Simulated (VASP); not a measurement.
# Na (Im-3m) in VASP: relaxation of cell and atoms with r2SCAN

Aim: the relaxation of cell and atoms of Na with r2SCAN.

Everything below comes from runs of VASP 6.6.1. Logs are shortened: lines on timing, memory, paths and dates and some standing lists are left out, and cuts for length are marked.

### 1 The cell of the first run

The structure is cubic, space group Im-3m (No. 229). The conventional cell has a = 4.213 Å, b = 4.213 Å, c = 4.213 Å, α = 90.00°, β = 90.00°, γ = 90.00°. Na (site symmetry m-3m) has 14 Na at 3.65 to 4.21 Å within 4.8 Å.

### 2 Relaxation of cell and atoms, r2SCAN

POSCAR reads:

```
Na
1.0
   -2.1063837058      2.1063837058      2.1063837058
    2.1063837058     -2.1063837058      2.1063837058
    2.1063837058      2.1063837058     -2.1063837058
Na
1
Direct
    0.0000000000      0.0000000000      0.0000000000
```

INCAR.step1 reads:

```
SYSTEM = Na
PREC     = Accurate       ! precision mode
ENCUT    = 600            ! plane-wave cutoff, eV
ISMEAR   = 0              ! smearing method
SIGMA    = 0.1            ! smearing width, eV
LREAL    = .FALSE.        ! projectors in reciprocal space
LASPH    = .TRUE.         ! aspherical terms in the spheres
NELM     = 100            ! most SCF steps
GGA      = PE             ! functional
ALGO     = Normal         ! electronic algorithm
EDIFF    = 1E-4           ! SCF threshold, eV
LWAVE    = .TRUE.         ! write WAVECAR
LCHARG   = .FALSE.        ! write CHGCAR
```

INCAR.step2 reads:

```
SYSTEM = Na
PREC     = Accurate       ! precision mode
ENCUT    = 600            ! plane-wave cutoff, eV
EDIFF    = 1E-6           ! SCF threshold, eV
ISMEAR   = 0              ! smearing method
SIGMA    = 0.1            ! smearing width, eV
LREAL    = .FALSE.        ! projectors in reciprocal space
LASPH    = .TRUE.         ! aspherical terms in the spheres
NELM     = 100            ! most SCF steps
ALGO     = Normal         ! electronic algorithm
ISIF     = 3              ! what is computed and relaxed
LWAVE    = .FALSE.        ! write WAVECAR
LCHARG   = .FALSE.        ! write CHGCAR
METAGGA  = R2SCAN         ! meta-GGA
LMIXTAU  = .TRUE.       
IBRION   = 2              ! ionic algorithm
NSW      = 80             ! ionic steps
EDIFFG   = -0.01          ! ionic threshold
ISTART   = 1
```

KPOINTS reads:

```
regular mesh
0
G
  14 14 14
  0 0 0
```

Potentials or basis: VASP PAW PBE potentials, release 64 (Na_pv).

On the command line:

```console
> cat potpaw_PBE.64/Na_pv/POTCAR > POTCAR
> cp INCAR.step1 INCAR
> mpirun -np 1 vasp_std > vasp.out
> cp INCAR.step2 INCAR
> mpirun -np 1 vasp_std > vasp.out
```

OUTCAR:

```text
SYSTEM = Na
   PREC = Accurate
   ENCUT = 600
   EDIFF = 1E-6
   ISMEAR = 0
   LREAL = .FALSE.
   LASPH = .TRUE.
   NELM = 100
   ISIF = 3
   METAGGA = R2SCAN
   IBRION = 2
   NSW = 80
   EDIFFG = -0.01
   ISTART = 1

 ion  position               nearest neighbor table
   1  0.000  0.000  0.000-

  LATTYP: Found a body centered cubic cell.
 ALAT       =     4.2127674116

  Lattice vectors:

 A1 = (  -2.1063837058,   2.1063837058,   2.1063837058)
 A2 = (   2.1063837058,  -2.1063837058,   2.1063837058)
 A3 = (   2.1063837058,   2.1063837058,  -2.1063837058)

Analysis of symmetry for initial positions (statically):
=====================================================================
 Subroutine PRICEL returns:
 Original cell was already a primitive cell.

 Routine SETGRP: Setting up the symmetry group for a
 body centered cubic supercell.

 Subroutine GETGRP returns: Found 48 space group operations
 (whereof 48 operations were pure point group operations)
 out of a pool of 48 trial point group operations.

The static configuration has the point symmetry O_h .

Analysis of symmetry for dynamics (positions and initial velocities):
=====================================================================
 Subroutine PRICEL returns:
 Original cell was already a primitive cell.

 Routine SETGRP: Setting up the symmetry group for a
 body centered cubic supercell.

 Subroutine GETGRP returns: Found 48 space group operations
 (whereof 48 operations were pure point group operations)
 out of a pool of 48 trial point group operations.

The dynamic configuration has the point symmetry O_h .

 Subroutine INISYM returns: Found 48 space group operations
 (whereof 48 operations are pure point group operations),
 and found     1 'primitive' translations

----------------------------------------------------------------------------------------

                                     Primitive cell

  volume of cell :      37.3829

  direct lattice vectors                    reciprocal lattice vectors
    -2.106383706  2.106383706  2.106383706     0.000000000  0.237373655  0.237373655
     2.106383706 -2.106383706  2.106383706     0.237373655  0.000000000  0.237373655
     2.106383706  2.106383706 -2.106383706     0.237373655  0.237373655  0.000000000

  length of vectors
     3.648363599  3.648363599  3.648363599     0.335697043  0.335697043  0.335697043

  position of ions in fractional coordinates (direct lattice)
     0.000000000  0.000000000  0.000000000

  ion indices of the primitive-cell ions
   primitive index   ion index
                 1           1

----------------------------------------------------------------------------------------

 KPOINTS: regular mesh

Automatic generation of k-mesh.
 Grid dimensions read from file:
 generate k-points for:   14   14   14

 Generating k-lattice:

  Cartesian coordinates                     Fractional coordinates (reciprocal lattice)
     0.000000000  0.016955261  0.016955261     0.071428571  0.000000000  0.000000000
     0.016955261  0.000000000  0.016955261     0.000000000  0.071428571  0.000000000
     0.016955261  0.016955261  0.000000000     0.000000000  0.000000000  0.071428571

  Length of vectors
     0.023978360  0.023978360  0.023978360

  Shift w.r.t. Gamma in fractional coordinates (k-lattice)
     0.000000000  0.000000000  0.000000000

 Subroutine IBZKPT returns following result:
 ===========================================

 Found    104 irreducible k-points:

 Following reciprocal coordinates:
            Coordinates               Weight
  0.000000  0.000000  0.000000      1.000000
  0.071429  0.000000  0.000000     12.000000
  0.142857  0.000000  0.000000     12.000000
  0.214286  0.000000  0.000000     12.000000
  0.285714  0.000000  0.000000     12.000000
  0.357143  0.000000  0.000000     12.000000
[... 16 lines left out ...]
  0.285714  0.285714  0.000000     24.000000
  0.357143  0.285714  0.000000     24.000000
 [... further k-points ...]
   k-points           NKPTS =    104   k-points in BZ     NKDIM =    104   number of bands    NBANDS=      7
   number of dos      NEDOS =    301   number of ions     NIONS =      1
   total plane-waves  NPLWV =  27000
   dimension x,y,z NGX =    30 NGY =   30 NGZ =   30
   dimension x,y,z NGXF=    60 NGYF=   60 NGZF=   60
   ions per type =               1
   NGX,Y,Z   is equivalent  to a cutoff of  13.67, 13.67, 13.67 a.u.
   NGXF,Y,Z  is equivalent  to a cutoff of  27.34, 27.34, 27.34 a.u.
 SYSTEM =  Na
   PREC   = accura    normal or accurate (medium, high low for compatibility)
   ISTART =      1    job   : 0-new  1-cont  2-samecut
   ICHARG =      0    charge: 1-file 2-atom 10-const
   ISPIN  =      1    spin polarized calculation?
   LNONCOLLINEAR =      F non collinear calculations
   LSORBIT =      F    spin-orbit coupling
   LASPH  =      T    aspherical Exc in radial PAW
   ENCUT  =  600.0 eV  44.10 Ry    6.64 a.u.   7.29  7.29  7.29*2*pi/ulx,y,z
   NELM   =    100;   NELMIN=  2; NELMDL=  0     # of ELM steps
   EDIFF  = 0.1E-05   stopping-criterion for ELM
   LREAL  =      F    real-space projection
   EDIFFG = -.1E-01   stopping-criterion for IOM
   NSW    =     80    number of steps for IOM
   IBRION =      2    ionic relax: 0-MD 1-quasi-New 2-CG
   NFREE  =      1    steps in history (QN), initial steepest desc. (CG)
   ISIF   =      3    stress and relaxation
   ISYM   =      2    0-nonsym 1-usesym 2-fastsym
   POTIM  = 0.5000    time-step for ionic-motion
   TEBEG  =    0.0;   TEEND  =   0.0 temperature during run
   PSTRESS=    0.0 pullay stress
   NELECT =       7.0000    total number of electrons
   NUPDOWN=      -1.0000    fix difference up-down
   EMIN   =  10.00;   EMAX   =-10.00  energy-range for DOS
   EFERMI =   0.00;   METHOD = LEGACY
   ISMEAR =     0;   SIGMA  =   0.10  broadening in eV -4-tet -1-fermi 0-gaus
   EFERMI_NEDOS =   21; number of points for ismear=-14 and -15
   IALGO  =     38    algorithm
   IMIX   =      4    mixing-type and parameters
     AMIX     =   0.40;   BMIX     =  1.00
     AMIX_MAG =   1.60;   BMIX_MAG =  1.00
  volume/ion in A,a.u.               =      37.38       252.27
  Fermi-wavevector in a.u.,A,eV,Ry     =   0.936591  1.769901 11.935070  0.877203
  Thomas-Fermi vector in A             =   2.063616
   LORBIT       =      0    0 simple, 1 ext, 2 COOP (PROOUT), +10 PAW based schemes
   METAGGA = R2SCAN    functional components
   LHFCALC =     F    Hartree Fock is set to
   AEXX    =    0.0000 exact exchange contribution
   IVDW    =     0    specifies the selected vdW correction
   LEPSILON=     F    determine dielectric tensor
   LRPA    =     F    only Hartree local field effects (RPA)
 conjugate gradient relaxation of ions
 non-spin polarized calculation
 Gauss-broadening in eV      SIGMA  =   0.10
  energy-cutoff  :      600.00
  volume of cell :       37.38
 maximum number of plane-waves:      1264
 NGX is ok and might be reduce to    30
   NGX = 15   NGY = 15   NGZ = 15

--------------------------------------- Ionic step        1  -------------------------------------------

 number of electron       6.9999995 magnetization

 Free energy of the ion-electron system (eV)
  ---------------------------------------------------
  ext. energy  EPLUGINS =         0.00000000
  ---------------------------------------------------
  free energy    TOTEN  =        -3.55457575 eV

  energy without entropy =       -3.55159770  energy(sigma->0) =       -3.55308673

------------------------ aborting loop because EDIFF is reached ----------------------------------------

  FORCE on cell =-STRESS in cart. coord.  units (eV):
  Direction    XX          YY          ZZ          XY          YZ          ZX
  --------------------------------------------------------------------------------------
  -------------------------------------------------------------------------------------
  Total        0.0135994      0.0135994      0.0135994      0.0000000     -0.0000000      0.0000000
  in kB        0.5828523      0.5828523      0.5828523      0.0000000     -0.0000000      0.0000000
  external PRESSURE =       0.5828523 kB  Pullay stress =       0.0000000 kB
[... 55 lines left out ...]
  energy  without entropy=       -3.5515980310  energy(sigma->0) =       -3.55308790

--------------------------------------- Ionic step        3  -------------------------------------------

 number of electron       6.9999997 magnetization

 Free energy of the ion-electron system (eV)
  ---------------------------------------------------
  ext. energy  EPLUGINS =         0.00000000
  ---------------------------------------------------
  free energy    TOTEN  =        -3.55458187 eV

  energy without entropy =       -3.55159720  energy(sigma->0) =       -3.55308954

 E-fermi :   0.2750     XC(G=0):  -6.8725

 val. band max:        0.2495503989   @ k =  -0.3571   0.4286   0.1429
 cond. band min:       0.3291858484   @ k =   0.3571   0.0714   0.0714
 fundamental gap:      0.0796354494
 Fermi energy:         0.2750153948

 k-point     1 :       0.0000    0.0000    0.0000
  band No.  band energies     occupation
      1     -25.7242      2.00000
      2     -25.7242      2.00000
      3     -25.7240      2.00000
      4      -3.1522      2.00000
      5      12.6142      0.00000
      6      12.6148      0.00000
      7      12.6148      0.00000
[... 221 lines left out ...]
 k-point    24 :       0.3571    0.2857    0.0000
  band No.  band energies     occupation
      1     -25.7500      2.00000
      2     -25.7448      2.00000
      3     -25.7283      2.00000
      4       2.0479      0.00000
      5       2.5598      0.00000
      6       4.0574      0.00000
      7       8.9456      0.00000

 [... further k-points ...]
[... 5 lines left out ...]
  --------------------------------------------------------------------------------------
  -------------------------------------------------------------------------------------
  Total        0.0076612      0.0076612      0.0076612      0.0000000      0.0000000     -0.0000000
  in kB        0.3257777      0.3257777      0.3257777      0.0000000      0.0000000     -0.0000000
  external PRESSURE =       0.3257777 kB  Pullay stress =       0.0000000 kB
[... 16 lines left out ...]
  FREE ENERGIE OF THE ION-ELECTRON SYSTEM (eV)
  ---------------------------------------------------
  free  energy   TOTEN  =        -3.5545818666 eV

  energy  without entropy=       -3.5515972035  energy(sigma->0) =       -3.55308954

 reached required accuracy - stopping structural energy minimisation
```

Wall time 2.6 min (1 thread of Intel Xeon 6975P-C (Granite Rapids), shared host); peak memory 0.17 GiB.

What came out:

| Item | Value |
| --- | --- |
| Free energy | -3.5546 eV |
| Relaxed volume | 37.68 Å³/atom |
| Relaxed cell | a = 3.658 Å, b = 3.658 Å, c = 3.658 Å, α = 109.47°, β = 109.47°, γ = 109.47° |
| Space group after relaxing (to 0.1 Å) | Im-3m (No. 229) |
| Energy gained by relaxing | 0.0 meV/atom |
| Ionic steps | 3 |
| Pressure after relaxing | 0.0 GPa |
| Band gap on the k mesh | zero (an odd number of electrons rules out a gap without spin polarisation) |

Final structure:
```
Na
1.0
    -2.11191    2.11191    2.11191
     2.11191   -2.11191    2.11191
     2.11191    2.11191   -2.11191
Na
1
Direct
  0.00000 0.00000 0.00000
```

Caveat: the PAW data sets were made with another functional, which shifts forces and pressure a little.
